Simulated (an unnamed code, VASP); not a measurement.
## Two plane-wave programs on NaRuS3

INCAR

```
SYSTEM = NaRuS3
  PREC = Accurate
  ENCUT = 600
  EDIFF = 1E-6
  ISMEAR = 0
  SIGMA = 0.1
  LREAL = .FALSE.
  LASPH = .TRUE.
  NELM = 80
  ALGO = Normal
  ISIF = 3
  LWAVE = .FALSE.
  LCHARG = .FALSE.
  GGA = PE
  IBRION = 2
  NSW = 90
  EDIFFG = -0.04
```

The input KPOINTS:

```
Automatic mesh
0
G
  4 4 4
  0 0 0
```

POSCAR

```
NaRuS3
1.0
    4.3477144454      0.0000000000      0.0000000000
    0.0000000000      4.3477144454      0.0000000000
    0.0000000000      0.0000000000      4.4021970826
Na Ru S
1 1 3
Direct
    0.0000000000      0.0000000000      0.0000000000
    0.5000000000      0.5000000000      0.5150000000
    0.5000000000      0.5000000000      0.9750000000
    0.0000000000      0.5000000000      0.4850000000
    0.5000000000      0.0000000000      0.4850000000
```

Input for the unnamed code:

```yaml
crystal:
  lattice:
    - [4.3477144454, 0.0, 0.0]
    - [0.0, 4.3477144454, 0.0]
    - [0.0, 0.0, 4.4021970826]
  atoms:
    - { symbol: Na, position: [0.0, 0.0, 0.0] }
    - { symbol: Ru, position: [0.5, 0.5, 0.515] }
    - { symbol: S, position: [0.5, 0.5, 0.975] }
    - { symbol: S, position: [0.0, 0.5, 0.485] }
    - { symbol: S, position: [0.5, 0.0, 0.485] }
basis:
  ecutwfc: 420
kpoints:
  mp_grid: { grid: [4, 4, 4] }
hamiltonian:
  xc: pbe
scf:
  occupations: { method: gaussian, width: 0.1 }
  lower_state_search: "off"
output:
  forces: true
  stress: true
  eigenvalues: true
relax:
  adjacent_minimum: "off"
  f_tol: 0.04
  max_steps: 70
  cell: { stress_tol: 0.4 }
```

Alike in both runs: task relaxation of cell and atoms; functional PBE; k mesh 4 × 4 × 4; occupations gaussian, width 0.1 eV; no spin polarisation.

```csv
,VASP,unnamed code
version,VASP 6.6.1,unnamed code
potentials or method,"VASP PAW PBE potentials, release 64 (Na_pv, Ru_pv, S), cutoff 600 eV","scalar-relativistic, plane waves, PAW"
valence electrons in the cell,39,43
```

```tsv
	VASP	unnamed code	unnamed code less VASP
gap on the k mesh at the Fermi level, each at its own relaxed structure (eV)	none	none	-
relaxed volume (Å³/atom)	21.79	21.97	+0.177
relaxed length of the cell vector where the two differ most in proportion (Å)	5.651	5.709	+0.0581
```

A gap of «none» marks a metal or a gap that the smearing closes. VASP's potentials hold 39 valence electrons a cell and the unnamed code's 43, so a difference there can come from the potentials and not from the codes.

The k mesh is coarse, so the values compare programs but aren't converged. Noted on VASP's run: the volume moved by over 15 %.

Cost of the runs:

- unnamed code: 73 s of wall time on 1 thread of an Arm Neoverse V1, started by `dft run input.yaml --threads 1 --pin off --max-ram 2560MiB --backend cpu --events-out ev --progress --plain --runs-dir out`.

Each run was timed once on a host shared with other jobs, which can slow it. The unnamed code's time covers its whole relaxation, of 16 steps. The unnamed code was a development build.
